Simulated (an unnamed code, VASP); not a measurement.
## Ta5Si: VASP beside the unnamed code

```
Ta Si
1.0
    -3.20253    3.20253    2.61761
     3.20253   -3.20253    2.61761
     3.20253    3.20253   -2.61761
Ta Si
5 1
Direct
  0.50000 0.50000 0.00000
  0.90991 0.40991 0.81981
  0.40991 0.59009 0.50000
  0.59009 0.09009 0.18019
  0.09009 0.90991 0.50000
  0.00000 0.00000 0.00000
```

Change from the starting cell: built by hand: Ta-substituted CuAl2 type, alternating Si/Ta chains (I422, No. 97).

Alike in both runs: functional PBE; k mesh 4 × 4 × 4; occupations gaussian, width 0.2 eV; no spin polarisation.

The unnamed code relaxed the structure, and its values are those at the end. VASP's run is a single point on that final structure, the one shown.

```csv
,VASP,unnamed code
version,VASP 6.6.1,unnamed code
potentials or method,"VASP PAW PBE potentials, release 64 (Ta_pv, Si)","scalar-relativistic, plane waves, PAW"
plane-wave cutoff (eV),520,420
valence electrons in the cell,59,69
```

|  | VASP | unnamed code | unnamed code less VASP |
| --- | --- | --- | --- |
| gap on the k mesh at the Fermi level (eV) | none | none | - |
| pressure (GPa) | -0.3 | -0.4 | -0.11 |
| rms of the force components (eV/Å) | 0.010 | 0.013 | +0.0024 |

A gap of «none» marks a metal or a gap that the smearing closes. VASP's potentials hold 59 valence electrons a cell and the unnamed code's 69, so a difference there can come from the potentials and not from the codes.

The k mesh is coarse, so the values compare programs but aren't converged. Neither program's run includes spin-orbit coupling.

Cost of the runs:

|  | VASP | unnamed code |
| --- | --- | --- |
| wall time | not given | 14 s |
| run on | 1 core | 1 thread |
| processor | Intel Xeon 6975P-C (Granite Rapids) | Intel Xeon Platinum 8488C (Sapphire Rapids) |
| launch command | `mpirun -np 1 vasp_std > vasp.out` | `dft run input.yaml --threads 1 --pin off --max-ram 2560MiB --backend cpu --events-out ev --progress --plain --runs-dir out` |

Each run was timed once on a shared host, so it is rough. The unnamed code's time covers its whole relaxation, of 4 steps. The unnamed code was a development build.
